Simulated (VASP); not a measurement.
# CdTe (F-43m) in VASP: further runs

The runs below take CdTe through relaxation of cell and atoms, single point, with PBE.

All numbers are computed with VASP 6.6.1; they aren't measurements. Logs are shortened: lines on timing, memory, paths and dates and some standing lists are left out, and cuts for length are marked.

### 1 The cell of the first run

The structure is cubic, space group F-43m (No. 216). The conventional cell has a = 6.564 Å, b = 6.564 Å, c = 6.564 Å, α = 90.00°, β = 90.00°, γ = 90.00°. Cd (site symmetry -43m) has 4 Te at 2.84 Å within 3.7 Å. Within 3.7 Å of Te (site symmetry -43m) lie 4 Cd at 2.84 Å.

### 2 Relaxation of cell and atoms, PBE

Contents of INCAR:

```
SYSTEM = CdTe
PREC = Accurate
ENCUT = 500
EDIFF = 1E-7
ISMEAR = 0
SIGMA = 0.02
LREAL = .False.
LASPH = .True.
NELM = 120
ALGO = Normal
ISIF = 3
LWAVE = .False.
LCHARG = .False.
GGA = PE
IBRION = 2
NSW = 100
EDIFFG = -0.002
GGA_COMPAT = .False.
NELMIN = 4
```

Contents of KPOINTS:

```
Automatic mesh
0
Gamma
  8 8 8
  0 0 0
```

Contents of POSCAR:

```
CdTe
1.0
    0.0000000000      3.2821135600      3.2821135600
    3.2821135600      0.0000000000      3.2821135600
    3.2821135600      3.2821135600      0.0000000000
Cd Te
1 1
Direct
    0.0000000000      0.0000000000      0.0000000000
    0.2500000000      0.2500000000      0.2500000000
```

Potentials or basis: VASP PAW PBE potentials, release 64 (Cd, Te).

Run with:

```console
$ cat potpaw_PBE.64/Cd/POTCAR potpaw_PBE.64/Te/POTCAR > POTCAR
$ mpirun -np 1 vasp_std > vasp.out
```

OUTCAR:

```text
SYSTEM = CdTe
   PREC = Accurate
   ENCUT = 500
   EDIFF = 1E-7
   ISMEAR = 0
   LREAL = .False.
   LASPH = .True.
   NELM = 120
   ISIF = 3
   GGA = PE
   IBRION = 2
   NSW = 100
   EDIFFG = -0.002
   NELMIN = 4

 ion  position               nearest neighbor table
   1  0.000  0.000  0.000-   2 2.84   2 2.84   2 2.84   2 2.84
   2  0.250  0.250  0.250-   1 2.84   1 2.84   1 2.84   1 2.84

  LATTYP: Found a face centered cubic cell.
 ALAT       =     6.5642271200

  Lattice vectors:

 A1 = (   0.0000000000,   3.2821135600,   3.2821135600)
 A2 = (   3.2821135600,   0.0000000000,   3.2821135600)
 A3 = (   3.2821135600,   3.2821135600,   0.0000000000)

Analysis of symmetry for initial positions (statically):
=====================================================================
 Subroutine PRICEL returns:
 Original cell was already a primitive cell.

 Routine SETGRP: Setting up the symmetry group for a
 face centered cubic supercell.

 Subroutine GETGRP returns: Found 24 space group operations
 (whereof 24 operations were pure point group operations)
 out of a pool of 48 trial point group operations.

The static configuration has the point symmetry T_d .

Analysis of symmetry for dynamics (positions and initial velocities):
=====================================================================
 Subroutine PRICEL returns:
 Original cell was already a primitive cell.

 Routine SETGRP: Setting up the symmetry group for a
 face centered cubic supercell.

 Subroutine GETGRP returns: Found 24 space group operations
 (whereof 24 operations were pure point group operations)
 out of a pool of 48 trial point group operations.

The dynamic configuration has the point symmetry T_d .

 Subroutine INISYM returns: Found 24 space group operations
 (whereof 24 operations are pure point group operations),
 and found     1 'primitive' translations

----------------------------------------------------------------------------------------

                                     Primitive cell

  volume of cell :      70.7116

  direct lattice vectors                    reciprocal lattice vectors
     0.000000000  3.282113560  3.282113560    -0.152340859  0.152340859  0.152340859
     3.282113560  0.000000000  3.282113560     0.152340859 -0.152340859  0.152340859
     3.282113560  3.282113560  0.000000000     0.152340859  0.152340859 -0.152340859

  length of vectors
     4.641609510  4.641609510  4.641609510     0.263862108  0.263862108  0.263862108

[... 102 lines left out ...]
  Fermi-wavevector in a.u.,A,eV,Ry     =   1.037533  1.960654 14.646338  1.076475
  Thomas-Fermi vector in A             =   2.171976
   LORBIT       =      0    0 simple, 1 ext, 2 COOP (PROOUT), +10 PAW based schemes
   GGA     = PE    functional components
   LHFCALC =     F    Hartree Fock is set to
   AEXX    =    0.0000 exact exchange contribution
   IVDW    =     0    specifies the selected vdW correction
   LEPSILON=     F    determine dielectric tensor
   LRPA    =     F    only Hartree local field effects (RPA)
 conjugate gradient relaxation of ions
 non-spin polarized calculation
 Gauss-broadening in eV      SIGMA  =   0.02
  energy-cutoff  :      500.00
  volume of cell :       70.71
 maximum number of plane-waves:      1814
 NGX is ok and might be reduce to    36

--------------------------------------- Ionic step        1  -------------------------------------------

 number of electron      18.0000006 magnetization

 Free energy of the ion-electron system (eV)
  ---------------------------------------------------
  ext. energy  EPLUGINS =         0.00000000
  ---------------------------------------------------
  free energy    TOTEN  =        -4.80588318 eV

  energy without entropy =       -4.80588318  energy(sigma->0) =       -4.80588318

------------------------ aborting loop because EDIFF is reached ----------------------------------------

  FORCE on cell =-STRESS in cart. coord.  units (eV):
  Direction    XX          YY          ZZ          XY          YZ          ZX
  --------------------------------------------------------------------------------------
  -------------------------------------------------------------------------------------
  Total        0.4553220      0.4553220      0.4553220      0.0000000      0.0000000      0.0000000
  in kB       10.3166428     10.3166428     10.3166428      0.0000000      0.0000000      0.0000000
  external PRESSURE =      10.3166428 kB  Pullay stress =       0.0000000 kB
[... 59 lines left out ...]
--------------------------------------- Ionic step        3  -------------------------------------------

 number of electron      18.0000006 magnetization

 Free energy of the ion-electron system (eV)
  ---------------------------------------------------
  ext. energy  EPLUGINS =         0.00000000
  ---------------------------------------------------
  free energy    TOTEN  =        -4.81201298 eV

  energy without entropy =       -4.81201298  energy(sigma->0) =       -4.81201298

 E-fermi :   1.9191     XC(G=0):  -8.2967

 val. band max:        1.7745096511   @ k =   0.0000   0.0000   0.0000
 cond. band min:       2.3490691461   @ k =   0.0000   0.0000   0.0000
 fundamental gap:      0.5745594950
 Fermi energy:         1.9191070126

 k-point     1 :       0.0000    0.0000    0.0000
  band No.  band energies     occupation
      1      -9.0453      2.00000
      2      -6.3078      2.00000
      3      -6.3078      2.00000
      4      -6.3078      2.00000
      5      -6.0929      2.00000
      6      -6.0929      2.00000
      7       1.7745      2.00000
      8       1.7745      2.00000
      9       1.7745      2.00000
     10       2.3491      0.00000
     11       6.4148      0.00000
     12       6.4148      0.00000
     13       6.4148      0.00000
[... 354 lines left out ...]
  band No.  band energies     occupation
      1      -8.6569      2.00000
      2      -6.2345      2.00000
      3      -6.2248      2.00000
      4      -6.1047      2.00000
      5      -6.0878      2.00000
      6      -5.7109      2.00000
      7      -2.1354      2.00000
      8      -0.0746      2.00000
      9       0.6592      2.00000
     10       4.8615      0.00000
     11       6.4361      0.00000
     12       7.6523      0.00000
     13       8.7869      0.00000

 [... further k-points ...]

------------------------ aborting loop because EDIFF is reached ----------------------------------------

  FORCE on cell =-STRESS in cart. coord.  units (eV):
  Direction    XX          YY          ZZ          XY          YZ          ZX
  --------------------------------------------------------------------------------------
  -------------------------------------------------------------------------------------
  Total        0.0002352      0.0002352      0.0002352      0.0000000      0.0000000      0.0000000
  in kB        0.0051851      0.0051851      0.0051851      0.0000000      0.0000000      0.0000000
  external PRESSURE =       0.0051851 kB  Pullay stress =       0.0000000 kB
[... 17 lines left out ...]
  FREE ENERGIE OF THE ION-ELECTRON SYSTEM (eV)
  ---------------------------------------------------
  free  energy   TOTEN  =        -4.8120129817 eV

  energy  without entropy=       -4.8120129817  energy(sigma->0) =       -4.81201298

 reached required accuracy - stopping structural energy minimisation
```

OSZICAR:

```text
N       E                     dE             d eps       ncg     rms          rms(c)
DAV:   1     0.102817351181E+03    0.10282E+03   -0.81454E+03   754   0.116E+03
DAV:   2    -0.739463487946E+00   -0.10356E+03   -0.99325E+02   849   0.272E+02
DAV:   3    -0.499787563766E+01   -0.42584E+01   -0.42504E+01   919   0.586E+01
[... 28 lines left out ...]
DAV:   4    -0.481201290785E+01    0.55020E-04   -0.11690E-04   809   0.867E-02    0.269E-02
DAV:   5    -0.481201176100E+01    0.11468E-05   -0.13430E-05   819   0.473E-02    0.183E-02
DAV:   6    -0.481201318334E+01   -0.14223E-05   -0.35728E-06   802   0.198E-02    0.494E-03
DAV:   7    -0.481201295457E+01    0.22877E-06   -0.34715E-07   859   0.722E-03    0.123E-03
DAV:   8    -0.481201298168E+01   -0.27112E-07   -0.71715E-08   572   0.232E-03
   3 F= -.48120130E+01 E0= -.48120130E+01  d E =-.612980E-02
```

Wall time 45 s (1 thread of Intel Xeon 8481C, shared host); peak memory 0.23 GiB.

What came out:

```
Free energy                           : -4.8120 eV
Relaxed volume                        : 36.34 Å³/atom
Relaxed cell                          : a = 4.684 Å, b = 4.684 Å, c = 4.684 Å, α = 60.00°, β = 60.00°, γ = 60.00°
Space group after relaxing (to 0.1 Å) : F-43m (No. 216)
Energy gained by relaxing             : 3.1 meV/atom
Ionic steps                           : 3
Pressure after relaxing               : 0.0 GPa
Band gap on the k mesh                : 0.57 eV
```

The path:
```
step  energy change (eV)  largest force (eV/Å)  pressure (GPa)  volume (Å³)
   1              0.0000                0.0000            1.03        70.71
   2             -0.0059                0.0000           -0.19        73.07
   3             -0.0061                0.0000            0.00        72.67
```

Final structure:
```
CELL_PARAMETERS angstrom
0.00000 3.31215 3.31215
3.31215 0.00000 3.31215
3.31215 3.31215 0.00000
ATOMIC_POSITIONS crystal
Cd 0.00000 0.00000 0.00000
Te 0.25000 0.25000 0.25000
```

Levels at points of the mesh, in eV from the valence-band top:
```csv
k point,band 7,band 8,band 9,band 10,band 11,band 12
"(0.00, 0.00, 0.00)",0.00,0.00,0.00,0.57,4.64,4.64
"(0.50, 0.00, 0.00)",-4.07,-0.68,-0.68,1.75,5.21,5.21
"(0.50, 0.50, 0.00)",-4.00,-1.65,-1.65,2.67,2.75,8.50
```

Caveat: semilocal functionals underestimate gaps, and a narrow one can read as zero; spin-orbit coupling is left out, which moves the levels of the heavy elements.

### 3 Single point, PBE

This run uses another cell than the first one, of 36.25 Å³/atom.

Contents of INCAR:

```
ALGO = Normal
EDIFF = 1E-6
ENCUT = 500
GGA = PE
GGA_COMPAT = F
ISIF = 2
ISMEAR = 0
LASPH = T
LCHARG = F
LREAL = F
LWAVE = F
NBANDS = 16
NELM = 120
PREC = Accurate
SIGMA = 0.02
```

Contents of KPOINTS:

```
k-points
0
Gamma
  10 10 10
```

Contents of POSCAR:

```
CdTe
1.0
    0.0000000000      3.3096311653      3.3096311653
    3.3096311653      0.0000000000      3.3096311653
    3.3096311653      3.3096311653      0.0000000000
Cd Te
1 1
Direct
    0.0000000000      0.0000000000      0.0000000000
    0.2500000000      0.2500000000      0.2500000000
```

Potentials or basis: VASP PAW PBE potentials, release 64 (Cd, Te).

Run with:

```console
$ cat potpaw_PBE.64/Cd/POTCAR potpaw_PBE.64/Te/POTCAR > POTCAR
$ mpirun -np 1 vasp_std > vasp.out
```

It took 30 s on 1 thread of Intel Xeon 8481C, shared host; peak memory 0.23 GiB.

It converged, with:

```yaml
Free_energy: -4.8128 eV
Pressure: 0.1 GPa
Band_gap_on_the_k_mesh: 0.58 eV
```

Levels at points of the mesh, in eV from the valence-band top:
```csv
k point,band 5,band 6,band 7,band 8,band 9,band 10,band 11,band 12,band 13,band 14
"(0.00, 0.00, 0.00)",-7.87,-7.87,0.00,0.00,0.00,0.58,4.64,4.64,4.64,7.38
"(0.50, 0.00, 0.00)",-7.86,-7.57,-4.08,-0.69,-0.69,1.75,5.21,5.21,7.01,8.44
"(0.50, 0.50, 0.00)",-7.84,-7.45,-4.01,-1.66,-1.66,2.67,2.74,8.51,8.81,8.81
```

Caveat: semilocal functionals underestimate gaps, and a narrow one can read as zero; spin-orbit coupling is left out, which moves the levels of the heavy elements.
